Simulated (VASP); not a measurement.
# CaBiO (P4/nmm) in VASP: single point with PBE

Aim: the single point of CaBiO with PBE.

Everything below comes from runs of VASP 6.6.1. Logs are shortened: lines on timing, memory, paths and dates and some standing lists are left out, and cuts for length are marked.

### Step 1. The cell of the first run

Symmetry: P4/nmm, No. 129, tetragonal system. The conventional cell has a = 3.928 Å, b = 3.928 Å, c = 7.443 Å, α = 90.00°, β = 90.00°, γ = 90.00°. Bi (site symmetry 4mm) has 4 O at 2.34 Å and 4 Ca at 3.08 Å within 3.1 Å. O (site symmetry -4m2) has 4 Bi at 2.34 Å and 4 O at 2.78 Å within 3.1 Å. Within 4.1 Å of Ca (site symmetry 4mm) lie 6 Bi at 3.08 to 3.88 Å and 4 O at 3.26 Å and 8 Ca at 3.56 to 3.93 Å.

### Step 2. Single point, PBE

POSCAR reads:

```
CaBiO
1.0
    3.9283380000      0.0000000000      0.0000000000
    0.0000000000      3.9283380000      0.0000000000
    0.0000000000      0.0000000000      7.4426360000
Bi O Ca
2 2 2
Direct
    0.0000000000      0.5000000000      0.1710000000
    0.5000000000      0.0000000000      0.8290000000
    0.0000000000      0.0000000000      0.0000000000
    0.5000000000      0.5000000000      0.0000000000
    0.0000000000      0.5000000000      0.6500000000
    0.5000000000      0.0000000000      0.3500000000
```

INCAR.step1 reads:

```
PREC     = Accurate       # precision mode
ENCUT    = 520            # plane-wave cutoff, eV
EDIFF    = 1E-6           # SCF threshold, eV
ISMEAR   = 0              # smearing method
SIGMA    = 0.2876         # smearing width, eV
LREAL    = False          # projectors in reciprocal space
LASPH    = True           # aspherical terms in the spheres
NELM     = 80             # most SCF steps
ALGO     = Normal         # electronic algorithm
ISIF     = 2              # what is computed and relaxed
LWAVE    = False          # write WAVECAR
LCHARG   = True           # write CHGCAR
GGA      = PE             # functional
NBANDS   = 40             # bands
```

KPOINTS.step1 reads:

```
Automatic mesh
0
Gamma
  9 9 5
```

INCAR.step2 reads:

```
PREC     = Accurate       # precision mode
ENCUT    = 520            # plane-wave cutoff, eV
EDIFF    = 1E-6           # SCF threshold, eV
ISMEAR   = -5             # smearing method
SIGMA    = 0.2876         # smearing width, eV
LREAL    = False          # projectors in reciprocal space
LASPH    = True           # aspherical terms in the spheres
NELM     = 80             # most SCF steps
ALGO     = Normal         # electronic algorithm
ISIF     = 2              # what is computed and relaxed
LWAVE    = False          # write WAVECAR
LCHARG   = False          # write CHGCAR
GGA      = PE             # functional
LORBIT   = 10             # projections on sites
NBANDS   = 40             # bands
NEDOS    = 2001           # points of the DOS
ICHARG   = 11             # starting density
```

KPOINTS.step2 reads:

```
Automatic mesh
0
Gamma
  14 14 8
```

Potentials or basis: VASP PAW PBE potentials, release 64 (Bi_d, O, Ca_sv).

Run with:

```bash
> cat potpaw_PBE.64/Bi_d/POTCAR potpaw_PBE.64/O/POTCAR potpaw_PBE.64/Ca_sv/POTCAR > POTCAR
> cp INCAR.step1 INCAR
> cp KPOINTS.step1 KPOINTS
> mpirun -np 1 vasp_std > vasp.out
> cp INCAR.step2 INCAR
> cp KPOINTS.step2 KPOINTS
> mpirun -np 1 vasp_std > vasp.out
```

OUTCAR:

```text
PREC = Accurate
   ENCUT = 520
   EDIFF = 1E-6
   ISMEAR = -5
   LREAL = False
   LASPH = True
   NELM = 80
   ISIF = 2
   GGA = PE
   LORBIT = 10
   ICHARG = 11

 ion  position               nearest neighbor table
   1  0.000  0.500  0.171-   3 2.34   4 2.34   3 2.34   4 2.34   6 3.08   6 3.08   6 3.08   6 3.08
                             2 3.77   2 3.77   2 3.77   2 3.77
   2  0.500  0.000  0.829-   3 2.34   4 2.34   4 2.34   3 2.34   5 3.08   5 3.08   5 3.08   5 3.08
                             1 3.77   1 3.77   1 3.77   1 3.77
   3  0.000  0.000  0.000-   1 2.34   2 2.34   1 2.34   2 2.34
   4  0.500  0.500  0.000-   1 2.34   2 2.34   2 2.34   1 2.34
   5  0.000  0.500  0.650-   2 3.08   2 3.08   2 3.08   2 3.08
   6  0.500  0.000  0.350-   1 3.08   1 3.08   1 3.08   1 3.08

  LATTYP: Found a simple tetragonal cell.
 ALAT       =     3.9283380000
 C/A-ratio  =     1.8946017374

  Lattice vectors:

 A1 = (   3.9283380000,   0.0000000000,   0.0000000000)
 A2 = (   0.0000000000,   3.9283380000,   0.0000000000)
 A3 = (   0.0000000000,   0.0000000000,   7.4426360000)

Analysis of symmetry for initial positions (statically):
=====================================================================
 Subroutine PRICEL returns:
 Original cell was already a primitive cell.

 Routine SETGRP: Setting up the symmetry group for a
 simple tetragonal supercell.

 Subroutine GETGRP returns: Found 16 space group operations
 (whereof  8 operations were pure point group operations)
 out of a pool of 16 trial point group operations.

The static configuration has the point symmetry D_2d.
 The point group associated with its full space group is D_4h.

Analysis of symmetry for dynamics (positions and initial velocities):
=====================================================================
 Subroutine PRICEL returns:
 Original cell was already a primitive cell.

 Routine SETGRP: Setting up the symmetry group for a
 simple tetragonal supercell.

 Subroutine GETGRP returns: Found 16 space group operations
 (whereof  8 operations were pure point group operations)
 out of a pool of 16 trial point group operations.

The dynamic configuration has the point symmetry D_2d.
 The point group associated with its full space group is D_4h.

 Subroutine INISYM returns: Found 16 space group operations
 (whereof  8 operations are pure point group operations),
 and found     1 'primitive' translations

----------------------------------------------------------------------------------------

                                     Primitive cell

  volume of cell :     114.8536

  direct lattice vectors                    reciprocal lattice vectors
     3.928338000  0.000000000  0.000000000     0.254560580  0.000000000  0.000000000
     0.000000000  3.928338000  0.000000000     0.000000000  0.254560580  0.000000000
     0.000000000  0.000000000  7.442636000     0.000000000  0.000000000  0.134360998

  length of vectors
     3.928338000  3.928338000  7.442636000     0.254560580  0.254560580  0.134360998

  position of ions in fractional coordinates (direct lattice)
     0.000000000  0.500000000  0.171000000
     0.500000000  0.000000000  0.829000000
     0.000000000  0.000000000  0.000000000
     0.500000000  0.500000000  0.000000000
     0.000000000  0.500000000  0.650000000
     0.500000000  0.000000000  0.350000000

  ion indices of the primitive-cell ions
   primitive index   ion index
                 1           1
                 2           2
                 3           3
                 4           4
                 5           5
                 6           6

----------------------------------------------------------------------------------------

 KPOINTS: Automatic mesh

Automatic generation of k-mesh.
 Grid dimensions read from file:
 generate k-points for:   14   14    8

 Generating k-lattice:

  Cartesian coordinates                     Fractional coordinates (reciprocal lattice)
     0.018182899  0.000000000  0.000000000     0.071428571  0.000000000  0.000000000
     0.000000000  0.018182899  0.000000000     0.000000000  0.071428571  0.000000000
     0.000000000  0.000000000  0.016795125     0.000000000  0.000000000  0.125000000

  Length of vectors
     0.018182899  0.018182899  0.016795125

  Shift w.r.t. Gamma in fractional coordinates (k-lattice)
     0.000000000  0.000000000  0.000000000

 TETIRR: Found   2352 inequivalent tetrahedra from     9408

 Subroutine IBZKPT returns following result:
 ===========================================

 Found    180 irreducible k-points:

 Following reciprocal coordinates:
            Coordinates               Weight
  0.000000  0.000000  0.000000      1.000000
  0.071429  0.000000  0.000000      4.000000
  0.142857  0.000000  0.000000      4.000000
  0.214286  0.000000  0.000000      4.000000
  0.285714  0.000000  0.000000      4.000000
  0.357143  0.000000  0.000000      4.000000
[... 16 lines left out ...]
  0.285714  0.214286  0.000000      8.000000
  0.357143  0.214286  0.000000      8.000000
 [... further k-points ...]
   k-points           NKPTS =    180   k-points in BZ     NKDIM =    180   number of bands    NBANDS=     40
   number of dos      NEDOS =   2001   number of ions     NIONS =      6
   total plane-waves  NPLWV =  50400
   dimension x,y,z NGX =    30 NGY =   30 NGZ =   56
   dimension x,y,z NGXF=    60 NGYF=   60 NGZF=  112
   ions per type =               2   2   2
   NGX,Y,Z   is equivalent  to a cutoff of  12.70, 12.70, 12.51 a.u.
   NGXF,Y,Z  is equivalent  to a cutoff of  25.39, 25.39, 25.02 a.u.
 SYSTEM =  unknown system
   PREC   = accura    normal or accurate (medium, high low for compatibility)
   ISTART =      0    job   : 0-new  1-cont  2-samecut
   ICHARG =     11    charge: 1-file 2-atom 10-const
   ISPIN  =      1    spin polarized calculation?
   LNONCOLLINEAR =      F non collinear calculations
   LSORBIT =      F    spin-orbit coupling
   LASPH  =      T    aspherical Exc in radial PAW
   ENCUT  =  520.0 eV  38.22 Ry    6.18 a.u.   7.30  7.30 13.84*2*pi/ulx,y,z
   NELM   =     80;   NELMIN=  2; NELMDL=  0     # of ELM steps
   EDIFF  = 0.1E-05   stopping-criterion for ELM
   LREAL  =      F    real-space projection
   EDIFFG = 0.1E-04   stopping-criterion for IOM
   NSW    =      0    number of steps for IOM
   IBRION =     -1    ionic relax: 0-MD 1-quasi-New 2-CG
   NFREE  =      0    steps in history (QN), initial steepest desc. (CG)
   ISIF   =      2    stress and relaxation
   ISYM   =      2    0-nonsym 1-usesym 2-fastsym
   POTIM  = 0.5000    time-step for ionic-motion
   TEBEG  =    0.0;   TEEND  =   0.0 temperature during run
   PSTRESS=    0.0 pullay stress
   NELECT =      62.0000    total number of electrons
   NUPDOWN=      -1.0000    fix difference up-down
   EMIN   =  10.00;   EMAX   =-10.00  energy-range for DOS
   EFERMI =   0.00;   METHOD = LEGACY
   ISMEAR =    -5;   SIGMA  =   0.29  broadening in eV -4-tet -1-fermi 0-gaus
   EFERMI_NEDOS =   21; number of points for ismear=-14 and -15
   IALGO  =     38    algorithm
   IMIX   =      4    mixing-type and parameters
     AMIX     =   0.40;   BMIX     =  1.00
     AMIX_MAG =   1.60;   BMIX_MAG =  1.00
  volume/ion in A,a.u.               =      19.14       129.18
  Fermi-wavevector in a.u.,A,eV,Ry     =   1.332981  2.518969 24.175347  1.776838
  Thomas-Fermi vector in A             =   2.461874
   LORBIT       =     10    0 simple, 1 ext, 2 COOP (PROOUT), +10 PAW based schemes
   GGA     = PE    functional components
   LHFCALC =     F    Hartree Fock is set to
   AEXX    =    0.0000 exact exchange contribution
   IVDW    =     0    specifies the selected vdW correction
   LEPSILON=     F    determine dielectric tensor
   LRPA    =     F    only Hartree local field effects (RPA)
 non-spin polarized calculation
 Fermi weights with tetrahedron method with Bloechl corrections
  energy-cutoff  :      520.00
  volume of cell :      114.85
 maximum number of plane-waves:      3120
 NGX is ok and might be reduce to    30

 number of electron      61.9999997 magnetization

 Free energy of the ion-electron system (eV)
  ---------------------------------------------------
  ext. energy  EPLUGINS =         0.00000000
  ---------------------------------------------------
  free energy    TOTEN  =       -22.67490313 eV

  energy without entropy =      -22.67490313  energy(sigma->0) =      -22.67490313

 E-fermi :   7.7355     XC(G=0): -10.5515

 val. band max:        7.7732020505   @ k =   0.0714   0.0714   0.2500
 cond. band min:       7.6902677655   @ k =   0.5000   0.3571   0.0000
 fundamental gap:     -0.0829342849
 Fermi energy:         7.7355096620

 k-point     1 :       0.0000    0.0000    0.0000
  band No.  band energies     occupation
      1     -33.6992      2.00000
      2     -33.6671      2.00000
      3     -16.2539      2.00000
      4     -16.0617      2.00000
      5     -16.0617      2.00000
      6     -16.0399      2.00000
[... 32 lines left out ...]
     39      10.5471      0.00000
     40      10.5490      0.00000

 k-point     2 :       0.0714    0.0000    0.0000
  band No.  band energies     occupation
      1     -33.6986      2.00000
      2     -33.6673      2.00000
      3     -16.2518      2.00000
      4     -16.0611      2.00000
      5     -16.0600      2.00000
      6     -16.0390      2.00000
[... 32 lines left out ...]
     39      10.3129      0.00000
     40      10.4977      0.00000

 k-point     3 :       0.1429    0.0000    0.0000
  band No.  band energies     occupation
      1     -33.6966      2.00000
      2     -33.6677      2.00000
      3     -16.2462      2.00000
      4     -16.0592      2.00000
      5     -16.0552      2.00000
      6     -16.0440      2.00000
[... 32 lines left out ...]
     39      10.4051      0.00000
     40      10.4939      0.00000

 k-point     4 :       0.2143    0.0000    0.0000
  band No.  band energies     occupation
      1     -33.6936      2.00000
      2     -33.6685      2.00000
      3     -16.2382      2.00000
      4     -16.0668      2.00000
      5     -16.0558      2.00000
      6     -16.0528      2.00000
[... 32 lines left out ...]
     39      10.6211      0.00000
     40      10.6787      0.00000
[... 772 lines left out ...]
     39      10.8567      0.00000
     40      10.9568      0.00000

 k-point    23 :       0.2857    0.2143    0.0000
  band No.  band energies     occupation
      1     -33.6856      2.00000
      2     -33.6700      2.00000
      3     -16.2328      2.00000
      4     -16.1311      2.00000
      5     -16.0583      2.00000
      6     -16.0582      2.00000
[... 32 lines left out ...]
     39      11.1473      0.00000
     40      11.2044      0.00000

 k-point    24 :       0.3571    0.2143    0.0000
  band No.  band energies     occupation
      1     -33.6822      2.00000
      2     -33.6713      2.00000
      3     -16.2296      2.00000
      4     -16.1599      2.00000
      5     -16.0686      2.00000
      6     -16.0665      2.00000
[... 32 lines left out ...]
     39      11.3637      0.00000
     40      11.5546      0.00000

 [... further k-points ...]

------------------------ aborting loop because EDIFF is reached ----------------------------------------

  FORCE on cell =-STRESS in cart. coord.  units (eV):
  Direction    XX          YY          ZZ          XY          YZ          ZX
  --------------------------------------------------------------------------------------
  -------------------------------------------------------------------------------------
  Total       15.3730855     15.3730855      7.5234789      0.0000000     -0.0000000      0.0000000
  in kB      214.4505421    214.4505421    104.9505730      0.0000000     -0.0000000      0.0000000
  external PRESSURE =     177.9505524 kB  Pullay stress =       0.0000000 kB

 VOLUME and BASIS-vectors are now :
 -----------------------------------------------------------------------------
  energy-cutoff  :      520.00
  volume of cell :      114.85
      direct lattice vectors                 reciprocal lattice vectors
     3.928338000  0.000000000  0.000000000     0.254560580  0.000000000  0.000000000
     0.000000000  3.928338000  0.000000000     0.000000000  0.254560580  0.000000000
     0.000000000  0.000000000  7.442636000     0.000000000  0.000000000  0.134360998

 POSITION                                       TOTAL-FORCE (eV/Angst)
 -----------------------------------------------------------------------------------
      0.00000      1.96417      1.27269        -0.000000      0.000000      0.834922
      1.96417      0.00000      6.16995         0.000000     -0.000000     -0.834922
      0.00000      0.00000      0.00000        -0.000000     -0.000000      0.000000
      1.96417      1.96417      0.00000        -0.000000      0.000000      0.000000
      0.00000      1.96417      4.83771        -0.000000     -0.000000     -0.679913
      1.96417      0.00000      2.60492         0.000000      0.000000      0.679913
 -----------------------------------------------------------------------------------
    total drift:                                0.000000      0.000000      0.000000

  FREE ENERGIE OF THE ION-ELECTRON SYSTEM (eV)
  ---------------------------------------------------
  free  energy   TOTEN  =       -22.6749031258 eV

  energy  without entropy=      -22.6749031258  energy(sigma->0) =      -22.67490313

 total charge

# of ion       s       p       d       tot
------------------------------------------
    1        1.533   1.276  10.006  12.815
    2        1.533   1.276  10.006  12.815
    3        1.627   3.325   0.000   4.952
    4        1.627   3.325   0.000   4.952
    5        2.085   5.846   0.308   8.239
    6        2.085   5.846   0.308   8.239
--------------------------------------------------
tot         10.490  20.894  20.628  52.012
```

It took 15 min on 1 thread of Intel Xeon (Emerald Rapids), shared host; peak memory 0.73 GiB.

Results:

```yaml
Valence_electrons_inside_the_program's_atomic_spheres: Bi 12.81; O 4.95; Ca 8.24
```

Caveat: so wide a smearing shifts energies and pressures; spin-orbit coupling is left out, which moves the levels of the heavy elements.
